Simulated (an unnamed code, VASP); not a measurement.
**CaO: VASP beside the unnamed code**

```xyz
4
Lattice="3.8722 0.0000 0.0000 -1.9361 3.3534 0.0000 0.0000 0.0000 4.6413" Properties=species:S:1:pos:R:3 pbc="T T T"
Ca    0.0000    2.2356    3.4810
Ca    1.9361    1.1178    1.1603
O     0.0000    2.2356    1.1603
O     1.9361    1.1178    3.4810
```

Change from the starting cell: strain -0.030 along x and y, -0.030 along z, atoms carried along.

Alike in both runs: task single point; functional PBE; k mesh 9 × 9 × 6; occupations gaussian, width 0.05 eV; no spin polarisation.

|  | VASP | unnamed code |
| --- | --- | --- |
| version | VASP 6.6.1 | unnamed code |
| potentials or method | VASP PAW PBE potentials, release 64 (Ca_sv, O) | scalar-relativistic, plane waves, PAW |
| plane-wave cutoff (eV) | 520 | 420 |
| valence electrons in the cell | 32 | 32 |

|  | VASP | unnamed code | unnamed code less VASP |
| --- | --- | --- | --- |
| gap on the k mesh at the Fermi level (eV) | 3.48 | 3.50 | +0.017 |
| least direct gap on the mesh (eV) | 3.48 | 3.50 | +0.017 |
| pressure (GPa) | 11.7 | 10.9 | -0.75 |
| traceless stress, the component that is largest in VASP (GPa) | 1.16 | 1.11 | -0.047 |
